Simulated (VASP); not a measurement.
# Ra2Sb (P-3m1) in VASP: further runs, part 3 of 3

VASP 6.6.1. Earlier steps stand in the parts before.

**6. Relaxation of shape and atoms at fixed volume, PBEsol (63.84 Å³/atom)**

This run uses another cell than the first one, of 63.84 Å³/atom.

Contents of INCAR:

```
SYSTEM = Ra2Sb
ALGO = Normal
EDIFF = 1E-7
EDIFFG = -0.04
ENCUT = 600
GGA = PS
IBRION = 2
ISIF = 4
ISMEAR = 0
LASPH = .TRUE.
LCHARG = .FALSE.
LREAL = .FALSE.
LWAVE = .FALSE.
NELM = 100
NSW = 60
PREC = Accurate
SIGMA = 0.05
```

Contents of KPOINTS:

```
k-points
0
G
  4 4 4
  0 0 0
```

Contents of POSCAR:

```
Ra2Sb
1.0
    5.1301016478      0.0000000000      0.0000000000
   -2.5650508239      4.4427983510      0.0000000000
    0.0000000000      0.0000000000      8.4030043245
Ra Sb
2 1
Direct
    0.3333333333      0.6666666667      0.2337811157
    0.6666666667      0.3333333333      0.7662188843
    0.0000000000      0.0000000000      0.0000000000
```

Potentials or basis: VASP PAW PBE potentials, release 64 (Ra_sv, Sb).

Command:

```sh
> cat potpaw_PBE.64/Ra_sv/POTCAR potpaw_PBE.64/Sb/POTCAR > POTCAR
> mpirun -np 1 vasp_std > vasp.out
```

OUTCAR:

```text
SYSTEM = Ra2Sb
   EDIFF = 1E-7
   EDIFFG = -0.04
   ENCUT = 600
   GGA = PS
   IBRION = 2
   ISIF = 4
   ISMEAR = 0
   LASPH = .TRUE.
   LREAL = .FALSE.
   NELM = 100
   NSW = 60
   PREC = Accurate

 ion  position               nearest neighbor table
   1  0.333  0.667  0.234-   3 3.55   3 3.55   3 3.55
   2  0.667  0.333  0.766-   3 3.55   3 3.55   3 3.55
   3  0.000  0.000  0.000-   1 3.55   2 3.55   2 3.55   1 3.55   2 3.55   1 3.55

  LATTYP: Found a hexagonal cell.
 ALAT       =     5.1301016478
 C/A-ratio  =     1.6379800833

  Lattice vectors:

 A1 = (   5.1301016478,   0.0000000000,   0.0000000000)
 A2 = (  -2.5650508239,   4.4427983510,   0.0000000000)
 A3 = (   0.0000000000,   0.0000000000,   8.4030043245)

Analysis of symmetry for initial positions (statically):
=====================================================================
 Subroutine PRICEL returns:
 Original cell was already a primitive cell.

 Routine SETGRP: Setting up the symmetry group for a
 hexagonal supercell.

 Subroutine GETGRP returns: Found 12 space group operations
 (whereof 12 operations were pure point group operations)
 out of a pool of 24 trial point group operations.

The static configuration has the point symmetry D_3d.

Analysis of symmetry for dynamics (positions and initial velocities):
=====================================================================
 Subroutine PRICEL returns:
 Original cell was already a primitive cell.

 Routine SETGRP: Setting up the symmetry group for a
 hexagonal supercell.

 Subroutine GETGRP returns: Found 12 space group operations
 (whereof 12 operations were pure point group operations)
 out of a pool of 24 trial point group operations.

The dynamic configuration has the point symmetry D_3d.

 Subroutine INISYM returns: Found 12 space group operations
 (whereof 12 operations are pure point group operations),
 and found     1 'primitive' translations

----------------------------------------------------------------------------------------
[... 93 lines left out ...]
   PSTRESS=    0.0 pullay stress
   NELECT =      25.0000    total number of electrons
   NUPDOWN=      -1.0000    fix difference up-down
   EMIN   =  10.00;   EMAX   =-10.00  energy-range for DOS
   EFERMI =   0.00;   METHOD = LEGACY
   ISMEAR =     0;   SIGMA  =   0.05  broadening in eV -4-tet -1-fermi 0-gaus
   EFERMI_NEDOS =   21; number of points for ismear=-14 and -15
   IALGO  =     38    algorithm
   IMIX   =      4    mixing-type and parameters
     AMIX     =   0.40;   BMIX     =  1.00
     AMIX_MAG =   1.60;   BMIX_MAG =  1.00
  volume/ion in A,a.u.               =      63.84       430.82
  Fermi-wavevector in a.u.,A,eV,Ry     =   0.830454  1.569331  9.383319  0.689654
  Thomas-Fermi vector in A             =   1.943174
   LORBIT       =      0    0 simple, 1 ext, 2 COOP (PROOUT), +10 PAW based schemes
   GGA     = PS    functional components
   LHFCALC =     F    Hartree Fock is set to
   AEXX    =    0.0000 exact exchange contribution
   IVDW    =     0    specifies the selected vdW correction
   LEPSILON=     F    determine dielectric tensor
   LRPA    =     F    only Hartree local field effects (RPA)
 conjugate gradient relaxation of ions
 non-spin polarized calculation
 Gauss-broadening in eV      SIGMA  =   0.05
  energy-cutoff  :      600.00
  volume of cell :      191.52
 maximum number of plane-waves:      6420
 NGX is ok and might be reduce to    42
   NGX = 21   NGY = 21   NGZ = 33

--------------------------------------- Ionic step        1  -------------------------------------------

 number of electron      24.9999999 magnetization

 Free energy of the ion-electron system (eV)
  ---------------------------------------------------
  ext. energy  EPLUGINS =         0.00000000
  ---------------------------------------------------
  free energy    TOTEN  =        -9.50707224 eV

  energy without entropy =       -9.50145708  energy(sigma->0) =       -9.50426466

------------------------ aborting loop because EDIFF is reached ----------------------------------------

  FORCE on cell =-STRESS in cart. coord.  units (eV):
  Direction    XX          YY          ZZ          XY          YZ          ZX
  --------------------------------------------------------------------------------------
  -------------------------------------------------------------------------------------
  Total       -1.1654818     -1.1654818     -1.0621266      0.0000000      0.0000000      0.0000000
  in kB       -9.7498725     -9.7498725     -8.8852513      0.0000000      0.0000000      0.0000000
  external PRESSURE =      -9.4616654 kB  Pullay stress =       0.0000000 kB
[... 135 lines left out ...]
--------------------------------------- Ionic step        5  -------------------------------------------

 number of electron      25.0000000 magnetization

 Free energy of the ion-electron system (eV)
  ---------------------------------------------------
  ext. energy  EPLUGINS =         0.00000000
  ---------------------------------------------------
  free energy    TOTEN  =        -9.55580094 eV

  energy without entropy =       -9.55102390  energy(sigma->0) =       -9.55341242

 E-fermi :   2.7587     XC(G=0):  -7.2954

 val. band max:        2.7527852489   @ k =   0.5000  -0.0000   0.0000
 cond. band min:       2.7771941237   @ k =   0.2500   0.2500   0.0000
 fundamental gap:      0.0244088748
 Fermi energy:         2.7586539335

 k-point     1 :       0.0000    0.0000    0.0000
  band No.  band energies     occupation
      1     -28.0805      2.00000
      2     -28.0712      2.00000
      3     -10.0872      2.00000
      4      -9.7497      2.00000
      5      -9.7497      2.00000
      6      -9.7235      2.00000
[... 266 lines left out ...]
  FREE ENERGIE OF THE ION-ELECTRON SYSTEM (eV)
  ---------------------------------------------------
  free  energy   TOTEN  =        -9.5558009369 eV

  energy  without entropy=       -9.5510238985  energy(sigma->0) =       -9.55341242

 reached required accuracy - stopping structural energy minimisation
```

CONTCAR:

```text
Ra2Sb
   1.00000000000000
     5.0861352742581571   -0.0000000000000000    0.0000000000000000
    -2.5430676371290786    4.4047223545983494   -0.0000000000000000
     0.0000000000000000    0.0000000000000000    8.5489093916696532
  Ra              Sb
     2     1
Direct
     0.3333333332999970    0.6666666667000030    0.2198713284209294
     0.6666666667000030    0.3333333332999970    0.7801286715790707
     0.0000000000000000    0.0000000000000000    0.0000000000000000

  0.00000000E+00  0.00000000E+00  0.00000000E+00
  0.00000000E+00  0.00000000E+00  0.00000000E+00
  0.00000000E+00  0.00000000E+00  0.00000000E+00
```

Wall time 3.4 min (1 thread of AMD EPYC 7R43 (Zen 3), shared host); peak memory 0.36 GiB.

What came out:

```yaml
Free_energy: -9.5558 eV
Energy_gained_by_relaxing: 16.2 meV/atom
Ionic_steps: 5
Pressure_after_relaxing: -0.2 GPa
Largest_force_after_relaxing: 0.016 eV/Å
Band_gap_on_the_k_mesh: zero (an odd number of electrons rules out a gap without spin polarisation)
```

Forces in eV/Å, atoms in the order of the input:
```
Ra   0.000  0.000  0.016
Ra   0.000  0.000 -0.016
Sb   0.000  0.000  0.000
```

Step by step:
| step | energy change (eV) | largest force (eV/Å) | pressure (GPa) | volume (Å³) |
| --- | --- | --- | --- | --- |
| 1 | 0.0000 | 0.4226 | -0.95 | 191.52 |
| 2 | -0.0156 | 0.3452 | -0.86 | 191.52 |
| 3 | -0.0436 | 0.1036 | -0.35 | 191.52 |
| 4 | -0.0467 | 0.0189 | -0.15 | 191.52 |
| 5 | -0.0487 | 0.0162 | -0.16 | 191.52 |

Final structure:
```
Ra Sb
1.0
     5.08614    0.00000    0.00000
    -2.54307    4.40472    0.00000
     0.00000    0.00000    8.54891
Ra Sb
2 1
Direct
  0.33333 0.66667 0.21987
  0.66667 0.33333 0.78013
  0.00000 0.00000 0.00000
```

Caveat: the PAW data sets were made with another functional, which shifts forces and pressure a little; spin-orbit coupling is left out, which moves the levels of the heavy elements.

**7. Single point, PBEsol (62.15 Å³/atom)**

Contents of INCAR:

```
SYSTEM = Ra2Sb
ALGO     = Normal         ! electronic algorithm
EDIFF    = 1E-7           ! SCF threshold, eV
ENCUT    = 520            ! plane-wave cutoff, eV
GGA      = PS             ! functional
ISIF     = 2              ! what is computed and relaxed
ISMEAR   = 0              ! smearing method
LASPH    = .True.         ! aspherical terms in the spheres
LCHARG   = .False.        ! write CHGCAR
LREAL    = .False.        ! projectors in reciprocal space
LWAVE    = .False.        ! write WAVECAR
NBANDS   = 20             ! bands
NELM     = 100            ! most SCF steps
PREC     = Accurate       ! precision mode
SIGMA    = 0.05           ! smearing width, eV
```

Contents of KPOINTS:

```
k-points
0
Gamma
  4 4 4
  0 0 0
```

Contents of POSCAR:

```
Ra2Sb
1.0
    5.0529519522      0.0000000000      0.0000000000
   -2.5264759761      4.3759847547      0.0000000000
    0.0000000000      0.0000000000      8.4320533763
Ra Sb
2 1
Direct
    0.3333333333      0.6666666667      0.2239726138
    0.6666666667      0.3333333333      0.7760273862
    0.0000000000      0.0000000000      0.0000000000
```

Command:

```sh
> cat potpaw_PBE.64/Ra_sv/POTCAR potpaw_PBE.64/Sb/POTCAR > POTCAR
> mpirun -np 1 vasp_std > vasp.out
```

It took 69 s on 1 thread of AMD EPYC 7R43 (Zen 3), shared host; peak memory 0.3 GiB.

It converged, with:

```yaml
Free_energy: -9.5586 eV
Pressure: 0.1 GPa
Largest_force: 0.005 eV/Å
Band_gap_on_the_k_mesh: zero (an odd number of electrons rules out a gap without spin polarisation)
```

Forces in eV/Å, atoms in the order of the input:
```
Ra   0.000  0.000  0.005
Ra   0.000  0.000 -0.005
Sb   0.000  0.000  0.000
```

Levels at points of the mesh, in eV from the Fermi level:
```tsv
k point	band 10	band 11	band 12	band 13	band 14	band 15	band 16	band 17
(0.00, 0.00, 0.00)	-2.64	-1.43	-1.28	-1.28	1.65	1.85	1.85	2.23
(0.50, 0.00, 0.00)	-2.52	-1.37	-1.25	-0.01	0.39	0.60	2.52	2.88
(0.00, 0.00, 0.50)	-2.92	-1.30	-1.30	-0.33	0.20	1.66	1.66	1.86
(0.50, 0.00, 0.50)	-2.48	-1.40	-1.22	0.07	0.44	0.48	2.07	2.59
```

Caveat: the PAW data sets were made with another functional, which shifts forces and pressure a little; spin-orbit coupling is left out, which moves the levels of the heavy elements.

**8. Summary**

```csv
task,cell,k mesh,cutoff (eV),gap on the mesh (eV),pressure (GPa),relaxed volume (Å³/atom),largest force (eV/Å)
single point,"a = 5.051, b = 5.051, c = 8.439 Å, angles 90.0, 90.0, 120.0°, 3 atoms, atomic positions A",8 × 8 × 4,520,none,0.1,-,0.01
relaxation of shape and atoms at fixed volume,"relaxed from a = 5.053, b = 5.053, c = 8.432 Å, angles 90.0, 90.0, 120.0°, 3 atoms, atomic positions B",8 × 8 × 4,600,none,0.1,62.15,-
single point,"a = 5.056, b = 5.056, c = 8.455 Å, angles 90.0, 90.0, 120.0°, 3 atoms, atomic positions C",8 × 8 × 4,520,none,0.0,-,0.01
single point,"a = 5.110, b = 5.110, c = 8.468 Å, angles 90.0, 90.0, 120.0°, 3 atoms, atomic positions D",4 × 4 × 4,520,none,-0.2,-,0.01
relaxation of shape and atoms at fixed volume,"relaxed from a = 5.130, b = 5.130, c = 8.403 Å, angles 90.0, 90.0, 120.0°, 3 atoms, atomic positions E",4 × 4 × 4,600,none,-0.2,63.84,0.02
single point,"a = 5.053, b = 5.053, c = 8.432 Å, angles 90.0, 90.0, 120.0°, 3 atoms, atomic positions B",4 × 4 × 4,520,none,0.1,-,0.01
```

Alike in all rows: level PBEsol; potentials or basis VASP PAW PBE potentials, release 64 (Ra_sv, Sb); no spin polarisation; smearing gaussian 0.05 eV.

Caveats: the PAW data sets were made with another functional, which shifts forces and pressure a little; spin-orbit coupling is left out, which moves the levels of the heavy elements.

Absolute energies hang on the potentials; compare differences alone.

The gap in the log of VASP goes by the Fermi energy; the results here count the filled bands.